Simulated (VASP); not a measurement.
# Cd4O3 (F-43m) in VASP: notebook

Runs on Cd4O3. Level: PBE. Tasks: single point.

Program: VASP 6.6.1. These are calculated values, not measurements. Logs are shortened: lines on timing, memory, paths and dates and some standing lists are left out, and cuts for length are marked.

## 1. The cell of the first run

Symmetry: F-43m, No. 216, cubic system. The conventional cell has a = 8.554 Å, b = 8.554 Å, c = 8.554 Å, α = 90.00°, β = 90.00°, γ = 90.00°. Within 2.8 Å of Cd (site symmetry 3m) lie 1 O at 2.04 Å and 3 Cd at 2.72 Å. Within 4.6 Å of O (site symmetry -43m) lie 12 Cd at 3.52 Å and 10 O at 3.70 to 4.28 Å. Within 2.7 Å of O (site symmetry -43m) lie 4 Cd at 2.04 Å. O (site symmetry -43m) has 12 Cd at 3.58 Å and 8 O at 3.70 Å within 4.7 Å.

The cell was generated, and may not be a known phase.

## 2. Single point, PBE

INCAR reads:

```
PREC = Accurate
ENCUT = 600
EDIFF = 1E-6
ISMEAR = 0
SIGMA = 0.2
LREAL = False
LASPH = True
NELM = 120
ALGO = Normal
ISIF = 2
LWAVE = False
LCHARG = False
GGA = PE
NBANDS = 42
GGA_COMPAT = False
```

KPOINTS reads:

```
Automatic mesh
0
Gamma
  4 4 4
```

POSCAR reads:

```
Cd4O3
1.0
    0.0000000000      4.2768145568      4.2768145568
    4.2768145568      0.0000000000      4.2768145568
    4.2768145568      4.2768145568      0.0000000000
Cd O
4 3
Direct
    0.8877698900      0.8877698900      0.8877698900
    0.8877698900      0.8877698900      0.3366903299
    0.8877698900      0.3366903299      0.8877698900
    0.3366903299      0.8877698900      0.8877698900
    0.2500000000      0.2500000000      0.2500000000
    0.7500000000      0.7500000000      0.7500000000
    0.5000000000      0.5000000000      0.5000000000
```

Potentials or basis: VASP PAW PBE potentials, release 64 (Cd, O).

Command:

```console
cat potpaw_PBE.64/Cd/POTCAR potpaw_PBE.64/O/POTCAR > POTCAR
mpirun -np 1 vasp_std > vasp.out
```

OUTCAR:

```text
PREC = Accurate
   ENCUT = 600
   EDIFF = 1E-6
   ISMEAR = 0
   LREAL = False
   LASPH = True
   NELM = 120
   ISIF = 2
   GGA = PE

 ion  position               nearest neighbor table
   1  0.888  0.888  0.888-   6 2.04   3 2.72   4 2.72   2 2.72   2 3.33   3 3.33   4 3.33
   2  0.888  0.888  0.337-   6 2.04   3 2.72   4 2.72   1 2.72   1 3.33   3 3.33   4 3.33
   3  0.888  0.337  0.888-   6 2.04   2 2.72   4 2.72   1 2.72   1 3.33   2 3.33   4 3.33
   4  0.337  0.888  0.888-   6 2.04   2 2.72   3 2.72   1 2.72   2 3.33   3 3.33   1 3.33
   5  0.250  0.250  0.250-
   6  0.750  0.750  0.750-   1 2.04   2 2.04   3 2.04   4 2.04
   7  0.500  0.500  0.500-

  LATTYP: Found a face centered cubic cell.
 ALAT       =     8.5536291136

  Lattice vectors:

 A1 = (   0.0000000000,   4.2768145568,   4.2768145568)
 A2 = (   4.2768145568,   0.0000000000,   4.2768145568)
 A3 = (   4.2768145568,   4.2768145568,   0.0000000000)

Analysis of symmetry for initial positions (statically):
=====================================================================
 Subroutine PRICEL returns:
 Original cell was already a primitive cell.

 Routine SETGRP: Setting up the symmetry group for a
 face centered cubic supercell.

 Subroutine GETGRP returns: Found 24 space group operations
 (whereof 24 operations were pure point group operations)
 out of a pool of 48 trial point group operations.

The static configuration has the point symmetry T_d .

Analysis of symmetry for dynamics (positions and initial velocities):
=====================================================================
 Subroutine PRICEL returns:
 Original cell was already a primitive cell.

 Routine SETGRP: Setting up the symmetry group for a
 face centered cubic supercell.

 Subroutine GETGRP returns: Found 24 space group operations
 (whereof 24 operations were pure point group operations)
 out of a pool of 48 trial point group operations.

The dynamic configuration has the point symmetry T_d .

 Subroutine INISYM returns: Found 24 space group operations
 (whereof 24 operations are pure point group operations),
 and found     1 'primitive' translations

----------------------------------------------------------------------------------------

                                     Primitive cell

  volume of cell :     156.4557

  direct lattice vectors                    reciprocal lattice vectors
     0.000000000  4.276814557  4.276814557    -0.116909441  0.116909441  0.116909441
     4.276814557  0.000000000  4.276814557     0.116909441 -0.116909441  0.116909441
     4.276814557  4.276814557  0.000000000     0.116909441  0.116909441 -0.116909441

  length of vectors
     6.048329150  6.048329150  6.048329150     0.202493092  0.202493092  0.202493092

  position of ions in fractional coordinates (direct lattice)
     0.887769890  0.887769890  0.887769890
     0.887769890  0.887769890  0.336690330
     0.887769890  0.336690330  0.887769890
     0.336690330  0.887769890  0.887769890
     0.250000000  0.250000000  0.250000000
     0.750000000  0.750000000  0.750000000
     0.500000000  0.500000000  0.500000000

  ion indices of the primitive-cell ions
   primitive index   ion index
                 1           1
                 2           2
                 3           3
                 4           4
                 5           5
                 6           6
                 7           7

----------------------------------------------------------------------------------------

 KPOINTS: Automatic mesh

Automatic generation of k-mesh.
 Grid dimensions read from file:
 generate k-points for:    4    4    4

 Generating k-lattice:

  Cartesian coordinates                     Fractional coordinates (reciprocal lattice)
    -0.029227360  0.029227360  0.029227360     0.250000000  0.000000000  0.000000000
     0.029227360 -0.029227360  0.029227360     0.000000000  0.250000000  0.000000000
     0.029227360  0.029227360 -0.029227360     0.000000000  0.000000000  0.250000000

  Length of vectors
     0.050623273  0.050623273  0.050623273

  Shift w.r.t. Gamma in fractional coordinates (k-lattice)
     0.000000000  0.000000000  0.000000000

 Subroutine IBZKPT returns following result:
 ===========================================

 Found      8 irreducible k-points:

 Following reciprocal coordinates:
            Coordinates               Weight
  0.000000  0.000000  0.000000      1.000000
  0.250000  0.000000  0.000000      8.000000
  0.500000  0.000000  0.000000      4.000000
  0.250000  0.250000  0.000000      6.000000
  0.500000  0.250000  0.000000     24.000000
 -0.250000  0.250000  0.000000     12.000000
  0.500000  0.500000  0.000000      3.000000
 -0.250000  0.500000  0.250000      6.000000
   k-points           NKPTS =      8   k-points in BZ     NKDIM =      8   number of bands    NBANDS=     42
   number of dos      NEDOS =    301   number of ions     NIONS =      7
   total plane-waves  NPLWV = 110592
   dimension x,y,z NGX =    48 NGY =   48 NGZ =   48
   dimension x,y,z NGXF=    96 NGYF=   96 NGZF=   96
   ions per type =               4   3
   NGX,Y,Z   is equivalent  to a cutoff of  13.19, 13.19, 13.19 a.u.
   NGXF,Y,Z  is equivalent  to a cutoff of  26.39, 26.39, 26.39 a.u.
 SYSTEM =  unknown system
   PREC   = accura    normal or accurate (medium, high low for compatibility)
   ISTART =      0    job   : 0-new  1-cont  2-samecut
   ICHARG =      2    charge: 1-file 2-atom 10-const
   ISPIN  =      1    spin polarized calculation?
   LNONCOLLINEAR =      F non collinear calculations
   LSORBIT =      F    spin-orbit coupling
   LASPH  =      T    aspherical Exc in radial PAW
   ENCUT  =  600.0 eV  44.10 Ry    6.64 a.u.  12.08 12.08 12.08*2*pi/ulx,y,z
   NELM   =    120;   NELMIN=  2; NELMDL= -5     # of ELM steps
   EDIFF  = 0.1E-05   stopping-criterion for ELM
   LREAL  =      F    real-space projection
   EDIFFG = 0.1E-04   stopping-criterion for IOM
   NSW    =      0    number of steps for IOM
   IBRION =     -1    ionic relax: 0-MD 1-quasi-New 2-CG
   NFREE  =      0    steps in history (QN), initial steepest desc. (CG)
   ISIF   =      2    stress and relaxation
   ISYM   =      2    0-nonsym 1-usesym 2-fastsym
   POTIM  = 0.5000    time-step for ionic-motion
   TEBEG  =    0.0;   TEEND  =   0.0 temperature during run
   PSTRESS=    0.0 pullay stress
   NELECT =      66.0000    total number of electrons
   NUPDOWN=      -1.0000    fix difference up-down
   EMIN   =  10.00;   EMAX   =-10.00  energy-range for DOS
   EFERMI =   0.00;   METHOD = LEGACY
   ISMEAR =     0;   SIGMA  =   0.20  broadening in eV -4-tet -1-fermi 0-gaus
   EFERMI_NEDOS =   21; number of points for ismear=-14 and -15
   IALGO  =     38    algorithm
   IMIX   =      4    mixing-type and parameters
     AMIX     =   0.40;   BMIX     =  1.00
     AMIX_MAG =   1.60;   BMIX_MAG =  1.00
  volume/ion in A,a.u.               =      22.35       150.83
  Fermi-wavevector in a.u.,A,eV,Ry     =   1.227795  2.320195 20.510505  1.507480
  Thomas-Fermi vector in A             =   2.362744
   LORBIT       =      0    0 simple, 1 ext, 2 COOP (PROOUT), +10 PAW based schemes
   GGA     = PE    functional components
   LHFCALC =     F    Hartree Fock is set to
   AEXX    =    0.0000 exact exchange contribution
   IVDW    =     0    specifies the selected vdW correction
   LEPSILON=     F    determine dielectric tensor
   LRPA    =     F    only Hartree local field effects (RPA)
 non-spin polarized calculation
 Gauss-broadening in eV      SIGMA  =   0.20
  energy-cutoff  :      600.00
  volume of cell :      156.46
 maximum number of plane-waves:      5238
   NGX = 25   NGY = 25   NGZ = 25

 number of electron      66.0000005 magnetization

 Free energy of the ion-electron system (eV)
  ---------------------------------------------------
  ext. energy  EPLUGINS =         0.00000000
  ---------------------------------------------------
  free energy    TOTEN  =       -14.69103568 eV

  energy without entropy =      -14.63614158  energy(sigma->0) =      -14.66358863

 E-fermi :   0.0049     XC(G=0):  -9.0583

 val. band max:       -0.1247700965   @ k =   0.2500   0.2500   0.0000
 cond. band min:       0.3111243445   @ k =   0.5000   0.0000   0.0000
 fundamental gap:      0.4358944409
 Fermi energy:         0.0048941389

 k-point     1 :       0.0000    0.0000    0.0000
  band No.  band energies     occupation
      1     -20.1789      2.00000
      2     -15.0831      2.00000
      3     -14.8975      2.00000
      4     -10.3169      2.00000
      5     -10.3169      2.00000
      6     -10.3169      2.00000
[... 34 lines left out ...]
     41       4.7411      0.00000
     42       4.7411      0.00000

 k-point     2 :       0.2500    0.0000    0.0000
  band No.  band energies     occupation
      1     -20.1671      2.00000
      2     -15.0734      2.00000
      3     -14.9061      2.00000
      4     -10.4927      2.00000
      5     -10.1975      2.00000
      6     -10.1975      2.00000
[... 34 lines left out ...]
     41       5.0602      0.00000
     42       5.4791      0.00000

 k-point     3 :       0.5000    0.0000    0.0000
  band No.  band energies     occupation
      1     -20.1553      2.00000
      2     -15.0630      2.00000
      3     -14.9154      2.00000
      4     -10.6554      2.00000
      5     -10.0581      2.00000
      6     -10.0581      2.00000
[... 34 lines left out ...]
     41       6.3324      0.00000
     42       6.8082      0.00000

 k-point     4 :       0.2500    0.2500    0.0000
  band No.  band energies     occupation
      1     -20.1632      2.00000
      2     -15.0702      2.00000
      3     -14.9090      2.00000
      4     -10.5897      2.00000
      5     -10.1139      2.00000
      6     -10.1139      2.00000
[... 34 lines left out ...]
     41       5.3940      0.00000
     42       5.5030      0.00000

 k-point     5 :       0.5000    0.2500    0.0000
  band No.  band energies     occupation
      1     -20.1513      2.00000
      2     -15.0596      2.00000
      3     -14.9184      2.00000
      4     -10.7429      2.00000
      5      -9.9535      2.00000
      6      -9.9127      2.00000
[... 34 lines left out ...]
     41       6.3408      0.00000
     42       6.8933      0.00000

 k-point     6 :      -0.2500    0.2500    0.0000
  band No.  band energies     occupation
      1     -20.1553      2.00000
      2     -15.0632      2.00000
      3     -14.9152      2.00000
      4     -10.6742      2.00000
      5     -10.0425      2.00000
      6     -10.0193      2.00000
[... 34 lines left out ...]
     41       5.3481      0.00000
     42       6.7423      0.00000

 k-point     7 :       0.5000    0.5000    0.0000
  band No.  band energies     occupation
      1     -20.1473      2.00000
      2     -15.0560      2.00000
      3     -14.9216      2.00000
      4     -10.8231      2.00000
      5      -9.7219      2.00000
      6      -9.6564      2.00000
[... 34 lines left out ...]
     41       6.9725      0.00000
     42       6.9725      0.00000

 k-point     8 :      -0.2500    0.5000    0.2500
  band No.  band energies     occupation
      1     -20.1473      2.00000
      2     -15.0560      2.00000
      3     -14.9215      2.00000
      4     -10.7988      2.00000
      5      -9.9152      2.00000
      6      -9.7327      2.00000
[... 34 lines left out ...]
     41       6.9717      0.00000
     42       6.9750      0.00000

------------------------ aborting loop because EDIFF is reached ----------------------------------------

  FORCE on cell =-STRESS in cart. coord.  units (eV):
  Direction    XX          YY          ZZ          XY          YZ          ZX
  --------------------------------------------------------------------------------------
  -------------------------------------------------------------------------------------
  Total        0.9827595      0.9827595      0.9827595      0.0000000      0.0000000      0.0000000
  in kB       10.0639059     10.0639059     10.0639059      0.0000000      0.0000000      0.0000000
  external PRESSURE =      10.0639059 kB  Pullay stress =       0.0000000 kB

 VOLUME and BASIS-vectors are now :
 -----------------------------------------------------------------------------
  energy-cutoff  :      600.00
  volume of cell :      156.46
      direct lattice vectors                 reciprocal lattice vectors
     0.000000000  4.276814557  4.276814557    -0.116909441  0.116909441  0.116909441
     4.276814557  0.000000000  4.276814557     0.116909441 -0.116909441  0.116909441
     4.276814557  4.276814557  0.000000000     0.116909441  0.116909441 -0.116909441

 POSITION                                       TOTAL-FORCE (eV/Angst)
 -----------------------------------------------------------------------------------
      7.59365      7.59365      7.59365         0.074360      0.074360      0.074360
      5.23679      5.23679      7.59365        -0.074360     -0.074360      0.074360
      5.23679      7.59365      5.23679        -0.074360      0.074360     -0.074360
      7.59365      5.23679      5.23679         0.074360     -0.074360     -0.074360
      2.13841      2.13841      2.13841         0.000000      0.000000      0.000000
      6.41522      6.41522      6.41522        -0.000000      0.000000      0.000000
      4.27681      4.27681      4.27681         0.000000      0.000000      0.000000
 -----------------------------------------------------------------------------------
    total drift:                                0.000001      0.000001      0.000001

  FREE ENERGIE OF THE ION-ELECTRON SYSTEM (eV)
  ---------------------------------------------------
  free  energy   TOTEN  =       -14.6910356786 eV

  energy  without entropy=      -14.6361415849  energy(sigma->0) =      -14.66358863
```

Wall time 1.9 min (1 thread of Intel Xeon 8481C, shared host); peak memory 0.33 GiB.

Results:

```yaml
Free_energy: -14.6910 eV
Pressure: 1.0 GPa
Largest_force: 0.129 eV/Å
Band_gap_on_the_k_mesh: 0.04 eV (least direct gap 0.17 eV)
```

Forces in eV/Å, atoms in the order of the input:
```
Cd   0.074  0.074  0.074
Cd  -0.074 -0.074  0.074
Cd  -0.074  0.074 -0.074
Cd   0.074 -0.074 -0.074
O    0.000  0.000  0.000
O    0.000  0.000  0.000
O    0.000  0.000  0.000
```

Levels at points of the mesh, in eV from the valence-band top:
| k point | band 31 | band 32 | band 33 | band 34 | band 35 | band 36 |
| --- | --- | --- | --- | --- | --- | --- |
| (0.00, 0.00, 0.00) | -0.48 | -0.48 | -0.48 | 1.38 | 1.38 | 1.38 |
| (0.50, 0.00, 0.00) | -0.19 | -0.19 | -0.18 | 0.48 | 1.29 | 1.29 |
| (0.50, 0.50, 0.00) | -0.27 | -0.01 | -0.01 | 0.62 | 1.81 | 1.81 |

Caveat: the smearing spreads over this small gap. A k mesh can miss the band edges.

## 3. Single point, PBE

This run uses another cell than the first one, of 22.42 Å³/atom.

INCAR reads:

```
SYSTEM = Cd4O3
PREC     = Accurate       ! precision mode
ENCUT    = 600            ! plane-wave cutoff, eV
EDIFF    = 1E-6           ! SCF threshold, eV
ISMEAR   = 0              ! smearing method
SIGMA    = 0.2            ! smearing width, eV
LREAL    = .FALSE.        ! projectors in reciprocal space
LASPH    = .TRUE.         ! aspherical terms in the spheres
NELM     = 120            ! most SCF steps
ALGO     = Normal         ! electronic algorithm
ISIF     = 2              ! what is computed and relaxed
LWAVE    = .FALSE.        ! write WAVECAR
LCHARG   = .TRUE.         ! write CHGCAR
GGA      = PE             ! functional
LELF     = .TRUE.         ! ELF
LVHAR    = .TRUE.       
NBANDS   = 42             ! bands
GGA_COMPAT= .FALSE.
```

KPOINTS reads:

```
Automatic mesh
0
G
  4 4 4
  0 0 0
```

POSCAR reads:

```
Cd4O3
1.0
    0.0000000000      4.2813635164      4.2813635164
    4.2813635164      0.0000000000      4.2813635164
    4.2813635164      4.2813635164      0.0000000000
Cd O
4 3
Direct
    0.8622005270      0.8622005270      0.8622005270
    0.8622005270      0.8622005270      0.4133984189
    0.8622005270      0.4133984189      0.8622005270
    0.4133984189      0.8622005270      0.8622005270
    0.5000000000      0.5000000000      0.5000000000
    0.2500000000      0.2500000000      0.2500000000
    0.0000000000      0.0000000000      0.0000000000
```

Potentials or basis: VASP PAW PBE potentials, release 64 (Cd, O).

Command:

```console
cat potpaw_PBE.64/Cd/POTCAR potpaw_PBE.64/O/POTCAR > POTCAR
mpirun -np 1 vasp_std > vasp.out
```

Wall time 3 min (1 thread of Intel Xeon 8481C, shared host); peak memory 0.33 GiB.

Results (log left out):

| Property | Result |
| --- | --- |
| Free energy | -14.6946 eV |
| Pressure | 0.8 GPa |
| Largest force | 0.101 eV/Å |
| Band gap on the k mesh | 0.04 eV (least direct gap 0.16 eV) |

Forces on the atoms (eV/Å):
```
Cd  -0.059 -0.059 -0.059
Cd   0.059  0.059 -0.059
Cd   0.059 -0.059  0.059
Cd  -0.059  0.059  0.059
O    0.000  0.000  0.000
O    0.000  0.000  0.000
O    0.000  0.000  0.000
```

Levels at points of the mesh, in eV from the valence-band top:
```csv
k point,band 30,band 31,band 32,band 33,band 34,band 35,band 36,band 37
"(0.00, 0.00, 0.00)",-0.62,-0.48,-0.48,-0.48,1.37,1.37,1.37,3.24
"(0.50, 0.00, 0.00)",-0.90,-0.19,-0.19,-0.17,0.47,1.28,1.28,3.54
"(0.50, 0.50, 0.00)",-0.97,-0.27,-0.01,-0.01,0.61,1.80,1.80,2.87
```

Caveat: the smearing spreads over this small gap.

The gap in the log of VASP goes by the Fermi energy; the results here count the filled bands.